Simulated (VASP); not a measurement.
Here is a VASP 6.6.1 calculation.

File INCAR:

```
  PREC = Accurate
  ENCUT = 500
  EDIFF = 1E-7
  ISMEAR = -1
  SIGMA = 0.05
  LREAL = False
  LASPH = True
  NELM = 120
  ALGO = Normal
  ISIF = 3
  LWAVE = False
  LCHARG = False
  GGA = PE
  IBRION = 2
  NSW = 80
  EDIFFG = -0.03
  GGA_COMPAT = False
  NELMIN = 4
```

KPOINTS

```
Automatic mesh
0
Gamma
  8 8 4
```

POSCAR

```
TiB
1.0
    2.9700000000      0.0000000000      0.0000000000
   -1.4850000000      2.5720954492      0.0000000000
    0.0000000000      0.0000000000      4.8500100000
Ti B
2 2
Direct
    0.3333333333      0.6666666667      0.0000000000
    0.6666666667      0.3333333333      0.5000000000
    0.3333333333      0.6666666667      0.3750000000
    0.6666666667      0.3333333333      0.8750000000
```

Potentials or basis: VASP PAW PBE potentials, release 64 (Ti_sv, B).

Run with:

```sh
$ cat potpaw_PBE.64/Ti_sv/POTCAR potpaw_PBE.64/B/POTCAR > POTCAR
$ mpirun -np 1 vasp_std > vasp.out
```

Task: Estimate the space group after relaxing (to 0.1 Å).

Result: P6_3/mmc (No. 194).

Task: Estimate the band gap on the k mesh.

Result: Zero (bands 15 and 16 overlap by 1.35 eV).

Task: Estimate the relaxed volume.

Result: 14.34 Å³/atom.

Final structure:
```
Ti B
1.0
     3.85755    0.00000    0.00000
    -1.92878    3.34074    0.00000
     0.00000    0.00000    4.45115
Ti B
2 2
Cartesian
  0.0000 2.2272 4.1729
  1.9288 1.1136 1.9473
  0.0000 2.2272 1.9475
  1.9288 1.1136 4.1731
```

Caveat: the volume moved by over 15 % at a fixed basis, so the end points are rough.

Timing: the PBE cell relaxation behind this (4 atoms in its input) took 5.4 min (wall time) on one MPI rank of Intel Xeon 8481C. The host was shared with other jobs.
